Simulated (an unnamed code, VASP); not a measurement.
**BAs2 in VASP and in the unnamed code**

File INCAR:

```
SYSTEM = BAs2
PREC = Accurate ; ENCUT = 600
EDIFF = 1E-6 ; ISMEAR = 0
SIGMA = 0.1 ; LREAL = .False.
LASPH = .True. ; NELM = 100
ALGO = Normal ; ISIF = 3
LWAVE = .False. ; LCHARG = .False.
GGA = PE ; IBRION = 2
NSW = 80 ; EDIFFG = -0.01
```

KPOINTS

```
regular mesh
0
Gamma
  12 12 16
  0 0 0
```

Contents of POSCAR:

```
BAs2
1.0
    4.6744797362      0.0000000000      0.0000000000
   -2.3372398681      4.0482182010      0.0000000000
    0.0000000000      0.0000000000      2.7530404666
B As
1 2
Direct
    0.0000000000      0.0000000000      0.0000000000
    0.6666666667      0.3333333333      0.5000000000
    0.3333333333      0.6666666667      0.5000000000
```

Input for the unnamed code:

```yaml
crystal:
  lattice:
    - [4.6744797362, 0.0, 0.0]
    - [-2.3372398681, 4.048218201, 0.0]
    - [0.0, 0.0, 2.7530404666]
  atoms:
    - { symbol: B, position: [0.0, 0.0, 0.0] }
    - { symbol: As, position: [0.6666666667, 0.3333333333, 0.5] }
    - { symbol: As, position: [0.3333333333, 0.6666666667, 0.5] }
basis:
  ecutwfc: 420
kpoints:
  mp_grid: { grid: [12, 12, 16] }
hamiltonian:
  xc: pbe
scf:
  occupations: { method: gaussian, width: 0.1 }
output:
  forces: true
  stress: true
  eigenvalues: true
relax:
  adjacent_minimum: "off"
  f_tol: 0.01
  max_steps: 60
  cell: { stress_tol: 0.1 }
```

Alike in both runs: task relaxation of cell and atoms; functional PBE; k mesh 12 × 12 × 16; occupations gaussian, width 0.1 eV; no spin polarisation.

|  | VASP | unnamed code |
| --- | --- | --- |
| version | VASP 6.6.1 | unnamed code |
| potentials or method | VASP PAW PBE potentials, release 64 (B, As), cutoff 600 eV | scalar-relativistic, plane waves, PAW |
| valence electrons in the cell | 13 | 33 |

```tsv
	VASP	unnamed code	unnamed code less VASP
gap on the k mesh at the Fermi level, each at its own relaxed structure (eV)	none	none	-
relaxed volume (Å³/atom)	16.37	16.34	-0.028
relaxed length of the cell vector where the two differ most in proportion (Å)	2.665	2.663	-0.0020
```

A gap of «none» marks a metal or a gap that the smearing closes. VASP's potentials hold 13 valence electrons a cell and the unnamed code's 33, so a difference there can come from the potentials and not from the codes.
